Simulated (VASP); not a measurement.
# TaN (P-6m2) in VASP: notebook

The runs below take TaN through elastic constants, with PBEsol.

All numbers are computed with VASP 6.6.1; they aren't measurements. Logs are shortened: lines on timing, memory, paths and dates and some standing lists are left out, and cuts for length are marked.

### 1 The cell of the first run

It takes space group P-6m2 (No. 187, hexagonal). Conventional cell: a = 2.921 Å, b = 2.921 Å, c = 2.869 Å, α = 90.00°, β = 90.00°, γ = 120.00°. Ta (site symmetry -6m2) has 6 N at 2.21 Å and 8 Ta at 2.87 to 2.92 Å within 3.0 Å. N (site symmetry -6m2) has 6 Ta at 2.21 Å and 8 N at 2.87 to 2.92 Å within 3.0 Å.

### 2 Elastic constants, PBEsol

INCAR

```
  PREC = Accurate
  ENCUT = 600
  EDIFF = 1E-8
  ISMEAR = -1
  SIGMA = 0.05
  LREAL = False
  LASPH = True
  NELM = 60
  ALGO = Normal
  ISIF = 3
  LWAVE = False
  LCHARG = False
  GGA = PS
  IBRION = 6
  NFREE = 2
  POTIM = 0.015
  NSW = 1
```

KPOINTS

```
regular mesh
0
Gamma
  18 18 16
```

POSCAR

```
TaN
1.0
    2.9211525544      0.0000000000      0.0000000000
   -1.4605762772      2.5297923204      0.0000000000
    0.0000000000      0.0000000000      2.8685045261
Ta N
1 1
Direct
    0.0000000000      0.0000000000      0.5000000000
    0.6666666667      0.3333333333      0.0000000000
```

Potentials or basis: VASP PAW PBE potentials, release 64 (Ta_pv, N).

On the command line:

```
$ cat potpaw_PBE.64/Ta_pv/POTCAR potpaw_PBE.64/N/POTCAR > POTCAR
$ mpirun -np 1 vasp_std > vasp.out
```

OUTCAR:

```text
PREC = Accurate
   ENCUT = 600
   EDIFF = 1E-8
   ISMEAR = -1
   LREAL = False
   LASPH = True
   NELM = 60
   ISIF = 3
   GGA = PS
   IBRION = 6
   NFREE = 2
   POTIM = 0.015
   NSW = 1

 ion  position               nearest neighbor table
   1  0.000  0.000  0.500-   2 2.21   2 2.21   2 2.21   2 2.21   2 2.21   2 2.21
   2  0.667  0.333  0.000-   1 2.21   1 2.21   1 2.21   1 2.21   1 2.21   1 2.21

  LATTYP: Found a hexagonal cell.
 ALAT       =     2.9211525544
 C/A-ratio  =     0.9819769672

  Lattice vectors:

 A1 = (   2.9211525544,   0.0000000000,   0.0000000000)
 A2 = (  -1.4605762772,   2.5297923204,   0.0000000000)
 A3 = (   0.0000000000,   0.0000000000,   2.8685045261)

Analysis of symmetry for initial positions (statically):
=====================================================================
 Subroutine PRICEL returns:
 Original cell was already a primitive cell.

 Routine SETGRP: Setting up the symmetry group for a
 hexagonal supercell.

 Subroutine GETGRP returns: Found 12 space group operations
 (whereof 12 operations were pure point group operations)
 out of a pool of 24 trial point group operations.

The static configuration has the point symmetry D_3h.

Analysis of symmetry for dynamics (positions and initial velocities):
=====================================================================
 Subroutine PRICEL returns:
 Original cell was already a primitive cell.

 Routine SETGRP: Setting up the symmetry group for a
 hexagonal supercell.

 Subroutine GETGRP returns: Found 12 space group operations
 (whereof 12 operations were pure point group operations)
 out of a pool of 24 trial point group operations.

The dynamic configuration has the point symmetry D_3h.

 Subroutine INISYM returns: Found 12 space group operations
 (whereof 12 operations are pure point group operations),
 and found     1 'primitive' translations

----------------------------------------------------------------------------------------

                                     Primitive cell

  volume of cell :      21.1980

  direct lattice vectors                    reciprocal lattice vectors
     2.921152554  0.000000000  0.000000000     0.342330632  0.197644683  0.000000000
    -1.460576277  2.529792320  0.000000000     0.000000000  0.395289365  0.000000000
     0.000000000  0.000000000  2.868504526     0.000000000  0.000000000  0.348613708

  length of vectors
     2.921152554  2.921152554  2.868504526     0.395289365  0.395289365  0.348613708

  position of ions in fractional coordinates (direct lattice)
     0.000000000  0.000000000  0.500000000
     0.666666667  0.333333333  0.000000000

  ion indices of the primitive-cell ions
   primitive index   ion index
                 1           1
                 2           2

----------------------------------------------------------------------------------------

 KPOINTS: regular mesh

Automatic generation of k-mesh.
 Grid dimensions read from file:
 generate k-points for:   18   18   16

 Generating k-lattice:

  Cartesian coordinates                     Fractional coordinates (reciprocal lattice)
     0.019018368  0.010980260  0.000000000     0.055555556  0.000000000  0.000000000
[... 112 lines left out ...]
  FORCE on cell =-STRESS in cart. coord.  units (eV):
  Direction    XX          YY          ZZ          XY          YZ          ZX
  --------------------------------------------------------------------------------------
  -------------------------------------------------------------------------------------
  Total        0.2207793      0.2207793      0.2485833      0.0000000     -0.0000000     -0.0000000
  in kB       16.6868455     16.6868455     18.7883209      0.0000000     -0.0000000     -0.0000000
  external PRESSURE =      17.3873373 kB  Pullay stress =       0.0000000 kB
[... 89 lines left out ...]
  FREE ENERGIE OF THE ION-ELECTRON SYSTEM (eV)
  ---------------------------------------------------
  free  energy   TOTEN  =       -23.7936071835 eV

  energy  without entropy=      -23.7931755706  energy(sigma->0) =      -23.79339138

[... ionic steps 4 to 18 ...]

--------------------------------------- Ionic step       19  -------------------------------------------

 number of electron      15.9999999 magnetization

------------------------ aborting loop because EDIFF is reached ----------------------------------------
[... 67 lines left out ...]
--------------------------------------- Ionic step       21  -------------------------------------------

 number of electron      16.0000000 magnetization

 Free energy of the ion-electron system (eV)
  ---------------------------------------------------
  ext. energy  EPLUGINS =         0.00000000
  ---------------------------------------------------
  free energy    TOTEN  =       -23.80579147 eV

  energy without entropy =      -23.80529346  energy(sigma->0) =      -23.80554246

 E-fermi :   8.2319     XC(G=0): -13.5957

 val. band max:        8.1857196243   @ k =   0.0000   0.0000   0.4375
 cond. band min:       8.2683283083   @ k =   0.0556   0.0000   0.5000
 fundamental gap:      0.0826086840
 Fermi energy:         8.2318947412

 k-point     1 :       0.0000    0.0000    0.0000
  band No.  band energies     occupation
      1     -26.4665      2.00000
      2     -26.1896      2.00000
      3     -26.1896      2.00000
      4      -9.5967      2.00000
      5       3.6334      2.00000
      6       3.6334      2.00000
      7       3.9499      2.00000
      8       5.3445      2.00000
      9      10.6124      0.00000
     10      11.9301      0.00000
     11      11.9301      0.00000
     12      12.3487      0.00000
[... 331 lines left out ...]
 k-point    24 :       0.3889    0.1111    0.0000
  band No.  band energies     occupation
      1     -27.2274      2.00000
      2     -26.5150      2.00000
      3     -26.3116      2.00000
      4      -7.1884      2.00000
      5       0.0673      2.00000
      6       3.0434      2.00000
      7       3.9485      2.00000
      8       5.9417      2.00000
      9      10.5929      0.00000
     10      11.4032      0.00000
     11      12.9462      0.00000
     12      14.4355      0.00000

 [... further k-points ...]

------------------------ aborting loop because EDIFF is reached ----------------------------------------

  FORCE on cell =-STRESS in cart. coord.  units (eV):
  Direction    XX          YY          ZZ          XY          YZ          ZX
  --------------------------------------------------------------------------------------
  -------------------------------------------------------------------------------------
  Total        0.2269128      0.2269128      0.2571093      0.0000000     -0.0000000      0.0000000
  in kB       17.1504238     17.1504238     19.4327231      0.0000000     -0.0000000      0.0000000
  external PRESSURE =      17.9111902 kB  Pullay stress =       0.0000000 kB
[... 17 lines left out ...]
  FREE ENERGIE OF THE ION-ELECTRON SYSTEM (eV)
  ---------------------------------------------------
  free  energy   TOTEN  =       -23.8057914657 eV

  energy  without entropy=      -23.8052934610  energy(sigma->0) =      -23.80554246

 INTERNAL STRAIN TENSORS FROM STRAINED CELLS
 ============================================

 INTERNAL STRAIN TENSOR FOR ION    1 for displacements in x,y,z  (eV/Angst):
          X           Y           Z          XY          YZ          ZX
  --------------------------------------------------------------------------------
  x     0.00000     0.00000     0.00000     2.32922     0.00000    -0.00000
  y     2.34569    -2.34759    -0.00000    -0.00004     0.00030     0.00011
  z     0.00000     0.00000     0.00000     0.00000    -0.00101     0.00000

 INTERNAL STRAIN TENSORS FROM DISPLACED ATOMS
 ============================================

 INTERNAL STRAIN TENSOR FOR ION    1 for displacements in x,y,z  (eV/Angst):
          X           Y           Z          XY          YZ          ZX
  --------------------------------------------------------------------------------
  x     0.00000     0.00000     0.00000     2.30889     0.00000     0.00000
  y     2.30889    -2.30889     0.00000     0.00000     0.00000     0.00000
  z     0.00000     0.00000     0.00000     0.00000     0.00000     0.00000

 INTERNAL STRAIN TENSOR FOR ION    2 for displacements in x,y,z  (eV/Angst):
          X           Y           Z          XY          YZ          ZX
  --------------------------------------------------------------------------------
  x     0.00000     0.00000     0.00000    -2.30607     0.00000     0.00000
  y    -2.30607     2.30607     0.00000     0.00000     0.00000     0.00000
  z     0.00000     0.00000     0.00000     0.00000     0.00000     0.00000

 Eigenvectors and eigenvalues of the dynamical matrix
 ----------------------------------------------------

   1 f  =   16.803954 THz   105.582358 2PiTHz  560.519579 cm-1    69.495539 meV
             X         Y         Z           dx          dy          dz
      0.000000  0.000000  1.434252     0.000000   -0.000000   -0.267983
      1.460576  0.843264  0.000000     0.000000    0.000000    0.963424
[... 21 lines left out ...]
   6 f/i=    0.000193 THz     0.001210 2PiTHz    0.006424 cm-1     0.000797 meV
             X         Y         Z           dx          dy          dz
      0.000000  0.000000  1.434252     0.000000   -0.963418    0.000000
      1.460576  0.843264  0.000000     0.000000   -0.268002    0.000000

--------------------------------------------------------------------------------------------------------

 ELASTIC MODULI CONTR FROM IONIC RELAXATION (kBar)
 Direction    XX          YY          ZZ          XY          YZ          ZX
 --------------------------------------------------------------------------------
 XX         -29.1719     29.1719      0.0000     -0.0000      0.0000      0.0000
 YY          29.1719    -29.1719      0.0000      0.0000      0.0000      0.0000
 ZZ           0.0000      0.0000      0.0000      0.0000      0.0000      0.0000
 XY          -0.0000      0.0000      0.0000    -29.1719      0.0000      0.0000
 YZ           0.0000      0.0000      0.0000      0.0000      0.0000      0.0000
 ZX           0.0000      0.0000      0.0000      0.0000      0.0000      0.0000
 --------------------------------------------------------------------------------

 TOTAL ELASTIC MODULI (kBar)
 Direction    XX          YY          ZZ          XY          YZ          ZX
 --------------------------------------------------------------------------------
 XX        6813.6773   2227.7555   1653.7224     -0.0000      0.0000      0.0000
 YY        2227.7555   6813.6773   1653.7224      0.0000     -0.0000      0.0000
 ZZ        1653.7224   1653.7224   8689.1270      0.0000     -0.0000      0.0000
 XY          -0.0000      0.0000      0.0000   2292.9609      0.0000      0.0000
 YZ           0.0000      0.0000     -0.0000      0.0000   2595.2506      0.0000
 ZX           0.0000      0.0000      0.0000      0.0000      0.0000   2595.2497
 --------------------------------------------------------------------------------
```

Run time: 71 min. Hardware: 1 thread of Oxide Virtual Turin-like, shared host; peak memory 0.85 GiB.

Results:

```
Voigt bulk modulus            : 373 GPa
Highest phonon frequency at Γ : 561 cm⁻¹
```

Phonon frequencies in cm⁻¹ (negative: imaginary):
| q point | frequencies |
| --- | --- |
| (0.000, 0.000, 0.000) | 0 0 0 537 537 561 |

Elastic tensor in Voigt notation (GPa, in the Cartesian axes of the cell as first typed):
```
683 225 167   0   0   0
225 683 167   0   0   0
167 167 871   0   0   0
  0   0   0 260   0   0
  0   0   0   0 260   0
  0   0   0   0   0 229
```

Clamped-ion elastic tensor (GPa):
```
686 222 167   0   0   0
222 686 167   0   0   0
167 167 871   0   0   0
  0   0   0 260   0   0
  0   0   0   0 260   0
  0   0   0   0   0 232
```

On the elastic constants: the cell is under a pressure of 1.7 GPa, the mean of the first three numbers on OUTCAR's first "in kB" line. VASP's IBRION = 6 tables leave the pressure out of the nine constants of the upper-left block (C11, C12, …, C33). This is a convention, and it matters only for a stressed cell: the moduli and the test of stability need the slopes of stress against strain, which include it. So 1.7 GPa was added to those nine, and the others, such as C44, are unchanged. That makes C11 683 GPa in place of 681, and the Voigt bulk modulus 373 GPa in place of 371. The table in the OUTCAR excerpt is as VASP printed it.

Caveat: the cell is under stress, which shifts elastic constants; the PAW data sets were made with another functional, which shifts forces and pressure a little; spin-orbit coupling is left out, which moves the levels of the heavy elements.

### 3 Elastic constants, PBEsol

This run uses another cell than the first one, of 10.43 Å³/atom.

INCAR is that of step 2.

KPOINTS is that of step 2.

POSCAR

```
TaN
1.0
    2.9047528420      0.0000000000      0.0000000000
   -1.4523764210      2.5155897529      0.0000000000
    0.0000000000      0.0000000000      2.8553422901
Ta N
1 1
Direct
    0.0000000000      0.0000000000      0.5000000000
    0.6666666667      0.3333333333      0.0000000000
```

Potentials or basis: VASP PAW PBE potentials, release 64 (Ta_pv, N).

On the command line:

```
$ cat potpaw_PBE.64/Ta_pv/POTCAR potpaw_PBE.64/N/POTCAR > POTCAR
$ mpirun -np 1 vasp_std > vasp.out
```

OUTCAR:

```text
PREC = Accurate
   ENCUT = 600
   EDIFF = 1E-8
   ISMEAR = -1
   LREAL = False
   LASPH = True
   NELM = 60
   ISIF = 3
   GGA = PS
   IBRION = 6
   NFREE = 2
   POTIM = 0.015
   NSW = 1

 ion  position               nearest neighbor table
   1  0.000  0.000  0.500-   2 2.20   2 2.20   2 2.20   2 2.20   2 2.20   2 2.20
   2  0.667  0.333  0.000-   1 2.20   1 2.20   1 2.20   1 2.20   1 2.20   1 2.20

  LATTYP: Found a hexagonal cell.
 ALAT       =     2.9047528420
 C/A-ratio  =     0.9829897569

  Lattice vectors:

 A1 = (   2.9047528420,   0.0000000000,   0.0000000000)
 A2 = (  -1.4523764210,   2.5155897529,   0.0000000000)
 A3 = (   0.0000000000,   0.0000000000,   2.8553422901)

Analysis of symmetry for initial positions (statically):
=====================================================================
 Subroutine PRICEL returns:
 Original cell was already a primitive cell.

 Routine SETGRP: Setting up the symmetry group for a
 hexagonal supercell.

 Subroutine GETGRP returns: Found 12 space group operations
 (whereof 12 operations were pure point group operations)
 out of a pool of 24 trial point group operations.

The static configuration has the point symmetry D_3h.
[... 728 lines left out ...]
  -------------------------------------------------------------------------------------
  Total        1.0163249      1.0163249      1.0476044      0.0000000     -0.0000000      0.0000000
  in kB       78.0433590     78.0433590     80.4453082      0.0000000     -0.0000000      0.0000000
  external PRESSURE =      78.8440087 kB  Pullay stress =       0.0000000 kB
[... 17 lines left out ...]
  FREE ENERGIE OF THE ION-ELECTRON SYSTEM (eV)
  ---------------------------------------------------
  free  energy   TOTEN  =       -23.7952729468 eV

  energy  without entropy=      -23.7947816713  energy(sigma->0) =      -23.79502731

 INTERNAL STRAIN TENSORS FROM STRAINED CELLS
 ============================================

 INTERNAL STRAIN TENSOR FOR ION    1 for displacements in x,y,z  (eV/Angst):
          X           Y           Z          XY          YZ          ZX
  --------------------------------------------------------------------------------
  x    -0.00000     0.00000    -0.00000     2.95770    -0.00000     0.00000
  y     2.96966    -2.97577     0.00000    -0.00004     0.00029     0.00011
  z     0.00000     0.00000     0.00000     0.00000     0.00603     0.00000

 INTERNAL STRAIN TENSORS FROM DISPLACED ATOMS
 ============================================

 INTERNAL STRAIN TENSOR FOR ION    1 for displacements in x,y,z  (eV/Angst):
          X           Y           Z          XY          YZ          ZX
  --------------------------------------------------------------------------------
  x     0.00000     0.00000     0.00000     2.92972     0.00000     0.00000
  y     2.92972    -2.92972     0.00000     0.00000     0.00000     0.00000
  z     0.00000     0.00000     0.00000     0.00000     0.00000     0.00000

 INTERNAL STRAIN TENSOR FOR ION    2 for displacements in x,y,z  (eV/Angst):
          X           Y           Z          XY          YZ          ZX
  --------------------------------------------------------------------------------
  x     0.00000     0.00000     0.00000    -2.92643     0.00000     0.00000
  y    -2.92643     2.92643     0.00000    -0.00000     0.00000     0.00000
  z     0.00000     0.00000     0.00000     0.00000     0.00000     0.00000

 Eigenvectors and eigenvalues of the dynamical matrix
 ----------------------------------------------------

   1 f  =   17.401019 THz   109.333828 2PiTHz  580.435523 cm-1    71.964801 meV
             X         Y         Z           dx          dy          dz
      0.000000  0.000000  1.427671     0.000000    0.000000   -0.267966
      1.452376  0.838530  0.000000    -0.000000    0.000000    0.963428
[... 21 lines left out ...]
   6 f/i=    0.000434 THz     0.002728 2PiTHz    0.014481 cm-1     0.001795 meV
             X         Y         Z           dx          dy          dz
      0.000000  0.000000  1.427671    -0.000000    0.000000    0.963428
      1.452376  0.838530  0.000000     0.000000    0.000000    0.267966

--------------------------------------------------------------------------------------------------------

 ELASTIC MODULI CONTR FROM IONIC RELAXATION (kBar)
 Direction    XX          YY          ZZ          XY          YZ          ZX
 --------------------------------------------------------------------------------
 XX         -45.2575     45.2575      0.0000     -0.0000      0.0000      0.0000
 YY          45.2575    -45.2575      0.0000      0.0000      0.0000      0.0000
 ZZ           0.0000      0.0000      0.0000      0.0000      0.0000      0.0000
 XY          -0.0000      0.0000      0.0000    -45.2575      0.0000      0.0000
 YZ           0.0000      0.0000      0.0000      0.0000      0.0000      0.0000
 ZX           0.0000      0.0000      0.0000      0.0000      0.0000      0.0000
 --------------------------------------------------------------------------------

 TOTAL ELASTIC MODULI (kBar)
 Direction    XX          YY          ZZ          XY          YZ          ZX
 --------------------------------------------------------------------------------
 XX        7122.7171   2366.0008   1789.6432     -0.0000     -0.0000      0.0000
 YY        2366.0008   7122.7171   1789.6432      0.0000      0.0000      0.0000
 ZZ        1789.6432   1789.6432   9054.9806      0.0000      0.0000     -0.0000
 XY          -0.0000      0.0000      0.0000   2378.3582     -0.0000      0.0000
 YZ          -0.0000      0.0000      0.0000      0.0000   2743.0461      0.0000
 ZX           0.0000      0.0000     -0.0000      0.0000      0.0000   2743.0452
 --------------------------------------------------------------------------------
```

OSZICAR:

```text
N       E                     dE             d eps       ncg     rms          rms(c)
DAV:   1     0.101561942679E+03    0.10156E+03   -0.10271E+04  7992   0.157E+03
DAV:   2    -0.218020492063E+02   -0.12336E+03   -0.11723E+03  9064   0.370E+02
DAV:   3    -0.260622943043E+02   -0.42602E+01   -0.41890E+01  9980   0.684E+01
DAV:   4    -0.261095127720E+02   -0.47218E-01   -0.47109E-01  8892   0.702E+00
[... 244 lines left out ...]
DAV:   4    -0.237952760076E+02   -0.45457E-05   -0.18321E-04 14736   0.125E-01    0.212E-02
DAV:   5    -0.237952737366E+02    0.22710E-05   -0.37242E-06 14572   0.245E-02    0.112E-02
DAV:   6    -0.237952729712E+02    0.76540E-06   -0.11999E-06 14312   0.130E-02    0.163E-03
DAV:   7    -0.237952729513E+02    0.19867E-07   -0.16074E-07 14744   0.432E-03    0.619E-04
DAV:   8    -0.237952729468E+02    0.44929E-08   -0.12848E-08 11052   0.121E-03
  21 F= -.23795273E+02 E0= -.23795027E+02  d E =-.491276E-03
```

Wall time 78 min (1 thread of Oxide Virtual Turin-like, shared host); peak memory 0.86 GiB.

Results:

- Voigt bulk modulus: 399 GPa
- Highest phonon frequency at Γ: 580 cm⁻¹

Phonon frequencies in cm⁻¹ (negative: imaginary):
| q point | frequencies |
| --- | --- |
| (0.000, 0.000, 0.000) | 0 0 0 552 552 580 |

Elastic tensor in Voigt notation (GPa, in the Cartesian axes of the cell as first typed):
```
720 244 187   0   0   0
244 720 187   0   0   0
187 187 913   0   0   0
  0   0   0 274   0   0
  0   0   0   0 274   0
  0   0   0   0   0 238
```

Clamped-ion elastic tensor (GPa):
```
725 240 187   0   0   0
240 725 187   0   0   0
187 187 913   0   0   0
  0   0   0 274   0   0
  0   0   0   0 274   0
  0   0   0   0   0 242
```

On the elastic constants: here the cell is under a pressure of 7.8 GPa, so 7.8 GPa was added to the nine constants of the upper-left block (C11, C12, …, C33). The stress quoted in this step is from later in the run. That makes C11 720 GPa in place of 712, and the Voigt bulk modulus 399 GPa in place of 391. The table in the OUTCAR excerpt is as VASP printed it.

Caveat: the cell is under stress, which shifts elastic constants; the PAW data sets were made with another functional, which shifts forces and pressure a little; spin-orbit coupling is left out, which moves the levels of the heavy elements.
